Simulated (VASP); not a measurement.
# YMgC2N2 (C2/m) in VASP: relaxation of cell and atoms with PBE

Aim: the relaxation of cell and atoms of YMgC2N2 with PBE.

All numbers are computed with VASP 6.6.1; they aren't measurements. Logs are shortened: lines on timing, memory, paths and dates and some standing lists are left out, and cuts for length are marked.

### Step 1. The cell of the first run

The structure is monoclinic, space group C2/m (No. 12). The conventional cell has a = 6.456 Å, b = 3.440 Å, c = 7.669 Å, α = 90.00°, β = 114.43°, γ = 90.00°. Y (site symmetry 2/m) has 6 N at 2.31 to 2.46 Å and 4 C at 2.80 Å within 3.1 Å. Mg (site symmetry 2/m) has 6 C at 2.42 to 2.48 Å and 4 N at 2.88 Å within 3.2 Å. C (site symmetry m) has 1 N at 1.26 Å within 1.7 Å. Within 1.7 Å of N (site symmetry m) lie 1 C at 1.26 Å.

### Step 2. Relaxation of cell and atoms, PBE

The input, INCAR:

```
SYSTEM = YMgC2N2
  PREC = Accurate
  ENCUT = 600
  EDIFF = 1E-7
  ISMEAR = 0
  SIGMA = 0.1
  LREAL = .False.
  LASPH = .True.
  NELM = 60
  ALGO = Normal
  ISIF = 3
  LWAVE = .False.
  LCHARG = .False.
  GGA = PE
  IBRION = 2
  NSW = 100
  EDIFFG = -0.01
```

The input, KPOINTS:

```
Automatic mesh
0
Gamma
  12 12 6
  0 0 0
```

The input, POSCAR:

```
YMgC2N2
1.0
    3.2279946062     -1.7200033233      0.0000000000
    3.2279946062      1.7200033233      0.0000000000
   -3.1721820844      0.0000000000      6.9817039090
Y Mg C N
1 1 2 2
Direct
    0.5000000000      0.5000000000      0.5000000000
    0.0000000000      0.0000000000      0.0000000000
    0.2208248296      0.2208248296      0.8108573444
    0.7791751704      0.7791751704      0.1891426556
    0.2812099559      0.2812099559      0.6739879428
    0.7187900441      0.7187900441      0.3260120572
```

Potentials or basis: VASP PAW PBE potentials, release 64 (Y_sv, Mg, C, N).

Run with:

```
$ cat potpaw_PBE.64/Y_sv/POTCAR potpaw_PBE.64/Mg/POTCAR potpaw_PBE.64/C/POTCAR potpaw_PBE.64/N/POTCAR > POTCAR
$ mpirun -np 1 vasp_std > vasp.out
```

OUTCAR:

```text
SYSTEM = YMgC2N2
   PREC = Accurate
   ENCUT = 600
   EDIFF = 1E-7
   ISMEAR = 0
   LREAL = .False.
   LASPH = .True.
   NELM = 60
   ISIF = 3
   GGA = PE
   IBRION = 2
   NSW = 100
   EDIFFG = -0.01

 ion  position               nearest neighbor table
   1  0.500  0.500  0.500-   5 2.31   6 2.31   5 2.46   5 2.46   6 2.46   6 2.46   4 2.80   3 2.80
                             4 2.80   3 2.80   2 3.86   2 3.86
   2  0.000  0.000  0.000-   3 2.42   4 2.42   4 2.48   4 2.48   3 2.48   3 2.48   1 3.86   1 3.86

   3  0.221  0.221  0.811-   5 1.26   2 2.42   2 2.48   2 2.48   1 2.80   1 2.80
   4  0.779  0.779  0.189-   6 1.26   2 2.42   2 2.48   2 2.48   1 2.80   1 2.80
   5  0.281  0.281  0.674-   3 1.26   1 2.31   1 2.46   1 2.46
   6  0.719  0.719  0.326-   4 1.26   1 2.31   1 2.46   1 2.46

  LATTYP: Found a base centered monoclinic cell.
 ALAT       =     6.4559892124
 B/A-ratio  =     0.5328395903
 C/A-ratio  =     1.1878222411
 COS(beta)  =    -0.4136603158

  Lattice vectors:

 A1 = (   3.2279946062,  -1.7200033233,   0.0000000000)
 A2 = (   3.2279946062,   1.7200033233,   0.0000000000)
 A3 = (  -3.1721820844,   0.0000000000,   6.9817039090)

Analysis of symmetry for initial positions (statically):
=====================================================================
 Subroutine PRICEL returns:
 Original cell was already a primitive cell.

 Routine SETGRP: Setting up the symmetry group for a
 base centered monoclinic supercell.

 Subroutine GETGRP returns: Found  4 space group operations
 (whereof  4 operations were pure point group operations)
 out of a pool of  4 trial point group operations.

The static configuration has the point symmetry C_2h.

Analysis of symmetry for dynamics (positions and initial velocities):
=====================================================================
 Subroutine PRICEL returns:
 Original cell was already a primitive cell.

 Routine SETGRP: Setting up the symmetry group for a
 base centered monoclinic supercell.

 Subroutine GETGRP returns: Found  4 space group operations
 (whereof  4 operations were pure point group operations)
 out of a pool of  4 trial point group operations.

The dynamic configuration has the point symmetry C_2h.

 Subroutine INISYM returns: Found  4 space group operations
 (whereof  4 operations are pure point group operations),
[... 119 lines left out ...]
   ISMEAR =     0;   SIGMA  =   0.10  broadening in eV -4-tet -1-fermi 0-gaus
   EFERMI_NEDOS =   21; number of points for ismear=-14 and -15
   IALGO  =     38    algorithm
   IMIX   =      4    mixing-type and parameters
     AMIX     =   0.40;   BMIX     =  1.00
     AMIX_MAG =   1.60;   BMIX_MAG =  1.00
  volume/ion in A,a.u.               =      12.92        87.20
  Fermi-wavevector in a.u.,A,eV,Ry     =   1.206084  2.279168 19.791560  1.454639
  Thomas-Fermi vector in A             =   2.341762
   LORBIT       =      0    0 simple, 1 ext, 2 COOP (PROOUT), +10 PAW based schemes
   GGA     = PE    functional components
   LHFCALC =     F    Hartree Fock is set to
   AEXX    =    0.0000 exact exchange contribution
   IVDW    =     0    specifies the selected vdW correction
   LEPSILON=     F    determine dielectric tensor
   LRPA    =     F    only Hartree local field effects (RPA)
 conjugate gradient relaxation of ions
 non-spin polarized calculation
 Gauss-broadening in eV      SIGMA  =   0.10
  energy-cutoff  :      600.00
  volume of cell :       77.53
 maximum number of plane-waves:      2607
 NGX is ok and might be reduce to    30

--------------------------------------- Ionic step        1  -------------------------------------------

 number of electron      31.0000001 magnetization

 Free energy of the ion-electron system (eV)
  ---------------------------------------------------
  ext. energy  EPLUGINS =         0.00000000
  ---------------------------------------------------
  free energy    TOTEN  =       -43.69498389 eV

  energy without entropy =      -43.68411748  energy(sigma->0) =      -43.68955068

------------------------ aborting loop because EDIFF is reached ----------------------------------------

  FORCE on cell =-STRESS in cart. coord.  units (eV):
  Direction    XX          YY          ZZ          XY          YZ          ZX
  --------------------------------------------------------------------------------------
  -------------------------------------------------------------------------------------
  Total        0.0516748     -0.0668531      0.1228615      0.0000000      0.0000000     -0.2339591
  in kB        1.0679133     -1.3815879      2.5390593      0.0000000      0.0000000     -4.8350064
  external PRESSURE =       0.7417949 kB  Pullay stress =       0.0000000 kB
[... 101 lines left out ...]
  FREE ENERGIE OF THE ION-ELECTRON SYSTEM (eV)
  ---------------------------------------------------
  free  energy   TOTEN  =       -43.6954578955 eV

  energy  without entropy=      -43.6845888833  energy(sigma->0) =      -43.69002339

[... ionic steps 4 to 29 ...]

--------------------------------------- Ionic step       30  -------------------------------------------

 number of electron      31.0000000 magnetization

------------------------ aborting loop because EDIFF is reached ----------------------------------------
[... 75 lines left out ...]
--------------------------------------- Ionic step       32  -------------------------------------------

 number of electron      31.0000000 magnetization

 Free energy of the ion-electron system (eV)
  ---------------------------------------------------
  ext. energy  EPLUGINS =         0.00000000
  ---------------------------------------------------
  free energy    TOTEN  =       -43.69686114 eV

  energy without entropy =      -43.68654557  energy(sigma->0) =      -43.69170336

 E-fermi :   5.1025     XC(G=0): -10.3243

 val. band max:        5.1022597286   @ k =   0.4167   0.1667   0.5000
 cond. band min:       5.1088705205   @ k =   0.3333   0.1667   0.1667
 fundamental gap:      0.0066107919
 Fermi energy:         5.1025028224

 k-point     1 :       0.0000    0.0000    0.0000
  band No.  band energies     occupation
      1     -37.7765      2.00000
      2     -18.2409      2.00000
      3     -17.6573      2.00000
      4     -17.6042      2.00000
      5     -14.5004      2.00000
      6     -13.7565      2.00000
[... 505 lines left out ...]
      6     -13.7304      2.00000
[... 11 lines left out ...]
     18       6.0638      0.00000
     19       8.6745      0.00000

 [... further k-points ...]
[... 5 lines left out ...]
  --------------------------------------------------------------------------------------
  -------------------------------------------------------------------------------------
  Total        0.0376957      0.0027409      0.0023478      0.0000000      0.0000000      0.0049883
  in kB        0.7803901      0.0567428      0.0486058      0.0000000      0.0000000      0.1032693
  external PRESSURE =       0.2952462 kB  Pullay stress =       0.0000000 kB
[... 21 lines left out ...]
  FREE ENERGIE OF THE ION-ELECTRON SYSTEM (eV)
  ---------------------------------------------------
  free  energy   TOTEN  =       -43.6968611402 eV

  energy  without entropy=      -43.6865455729  energy(sigma->0) =      -43.69170336

 reached required accuracy - stopping structural energy minimisation
```

OSZICAR:

```text
N       E                     dE             d eps       ncg     rms          rms(c)
DAV:   1     0.180253225040E+03    0.18025E+03   -0.16938E+04  9396   0.168E+03
DAV:   2    -0.342807057138E+02   -0.21453E+03   -0.20973E+03 12266   0.350E+02
DAV:   3    -0.483621713937E+02   -0.14081E+02   -0.13715E+02 14554   0.872E+01
[... 259 lines left out ...]
DAV:   7    -0.436968607229E+02   -0.34529E-08   -0.59565E-09  4811   0.681E-04
  31 F= -.43696861E+02 E0= -.43691704E+02  d E =-.504513E-05
       N       E                     dE             d eps       ncg     rms          rms(c)
DAV:   1    -0.436968611509E+02   -0.43151E-06   -0.57980E-05  9202   0.598E-02    0.411E-03
DAV:   2    -0.436968611825E+02   -0.31586E-07   -0.13041E-06 11788   0.863E-03    0.266E-03
DAV:   3    -0.436968611402E+02    0.42292E-07   -0.86809E-08  4775   0.278E-03
  32 F= -.43696861E+02 E0= -.43691703E+02  d E =-.546248E-05
```

Run time: 2 h. Hardware: 1 thread of Intel Xeon 8259CL, shared host; peak memory 0.73 GiB.

Results:

```yaml
Free_energy: -43.6969 eV
Relaxed_volume: 12.90 Å³/atom
Relaxed_cell: a = 3.652 Å, b = 3.652 Å, c = 7.706 Å, α = 111.96°, β = 111.96°, γ = 56.24°
Space_group_after_relaxing_to_0.1_Å: C2/m (No. 12)
Energy_gained_by_relaxing: 0.3 meV/atom
Ionic_steps: 32
Pressure_after_relaxing: 0.0 GPa
Largest_force_after_relaxing: 0.008 eV/Å
Band_gap_on_the_k_mesh: zero (an odd number of electrons rules out a gap without spin polarisation)
```

Forces in eV/Å, atoms in the order of the input:
```
Y    0.000  0.000  0.000
Mg   0.000  0.000  0.000
C   -0.001  0.000  0.002
C    0.001  0.000 -0.002
N    0.003  0.000 -0.007
N   -0.003  0.000  0.007
```

The path:
```csv
step,energy change (eV),largest force (eV/Å),pressure (GPa),volume (Å³)
1,0.0000,0.1682,0.07,77.53
2,0.0146,0.9244,-1.79,77.59
3,-0.0005,0.0416,-0.22,77.54
4,-0.0008,0.0337,-0.01,77.38
5,-0.0008,0.0291,0.11,77.29
6,-0.0010,0.0255,0.11,77.31
7,-0.0011,0.0652,0.10,77.35
8,-0.0011,0.0440,0.04,77.37
9,-0.0011,0.0253,-0.05,77.39
10,-0.0011,0.0247,-0.04,77.39
11,-0.0012,0.0233,-0.04,77.40
12,-0.0013,0.0209,-0.02,77.41
13,-0.0013,0.0190,0.00,77.42
14,-0.0014,0.0189,-0.01,77.42
15,-0.0014,0.0167,0.02,77.42
16,-0.0015,0.0671,0.09,77.42
17,-0.0015,0.0660,0.09,77.42
18,-0.0015,0.0621,0.08,77.42
19,-0.0016,0.0542,0.06,77.43
20,-0.0017,0.0385,0.01,77.44
21,-0.0018,0.0153,-0.09,77.46
22,-0.0017,0.0837,-0.27,77.50
23,-0.0018,0.0332,-0.13,77.47
24,-0.0018,0.0217,-0.10,77.46
25,-0.0018,0.0141,-0.08,77.45
26,-0.0018,0.0396,-0.02,77.44
27,-0.0018,0.0238,-0.06,77.45
28,-0.0019,0.0171,-0.04,77.44
29,-0.0019,0.0122,-0.02,77.41
30,-0.0019,0.0141,-0.02,77.40
31,-0.0019,0.0108,0.04,77.39
32,-0.0019,0.0077,0.03,77.39
```

Final structure:
```
Y Mg C N
1.0
     3.22100   -1.72129   -0.02344
     3.22100    1.72129   -0.02344
    -3.21592    0.00000    7.00278
Y Mg C N
1 1 2 2
Direct
  0.50000 0.50000 0.50000
  0.00000 0.00000 0.00000
  0.22630 0.22630 0.81203
  0.77370 0.77370 0.18797
  0.28335 0.28335 0.67387
  0.71665 0.71665 0.32613
```

Caveat: an odd number of electrons without spin polarisation forces a metal; a magnetic or distorted state may lie lower.
